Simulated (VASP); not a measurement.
The system is SiF2.

```
Si F
1.0
     3.06485    0.00000    0.00000
    -1.53243    2.65424    0.00000
     0.00000    0.00000    4.84939
Si F
1 2
Cartesian
  0.0000 0.0000 0.0000
  0.0000 0.0000 2.4247
  0.0000 1.7695 2.4247
```

The cell was generated, and may not be a known phase.

- Program: VASP 6.6.1
- Task: relaxation of cell and atoms
- Functional: PBE
- Potentials or basis: VASP PAW PBE potentials, release 64 (Si, F)
- Cutoff: 600 eV
- k mesh: 7 × 7 × 4
- Occupations: gaussian, width 0.2 eV
- Spin: no spin polarisation

At the start: pressure 20.6 GPa; volume 13.15 Å³/atom.

Where does the relaxation end?

Over 11 steps the energy falls by 1398.3 meV/atom and the volume is 16.16 Å³/atom (+22.9 %); space group P-6m2 (No. 187, to 0.1 Å) before and after.

Step by step:
```
step  energy change (eV)  largest force (eV/Å)  pressure (GPa)  volume (Å³)
   1              0.0000                0.0000           20.56        39.45
   2             -1.6937                0.0000           -2.78        49.32
   3             -2.2408                0.0000           -8.95        55.59
   4             -2.3257                0.0000          -24.78        68.22
   5             -2.4779                0.0000          -12.53        58.96
   6             -3.7823                0.0000          -13.38        56.51
   7             -3.8005                0.0000          -13.82        56.85
   8             -4.1605                0.0000            0.43        48.47
   9             -4.1617                0.0000           -0.39        48.87
  10             -4.1941                0.0000           -0.42        48.41
  11             -4.1949                0.0000           -0.42        48.48
```

Final structure:
```yaml
crystal:
  lattice:
    - [3.94644, 0.00000, 0.00000]
    - [-1.97322, 3.41772, 0.00000]
    - [0.00000, 0.00000, 3.59405]
  atoms:
    - { symbol: Si, position: [0.00000, 0.00000, 0.00000] }
    - { symbol: F, position: [0.00000, 0.00000, 0.50000] }
    - { symbol: F, position: [0.33333, 0.66667, 0.50000] }
```

Caveat: the volume moved by over 15 % at a fixed basis, so the end points are rough.

Time and hardware: the PBE cell relaxation behind this (3 atoms in its input) took 86 s (wall time) on one MPI rank of Intel Xeon 8481C. The command was `mpirun -np 1 vasp_std > vasp.out`. The host was shared with other jobs.
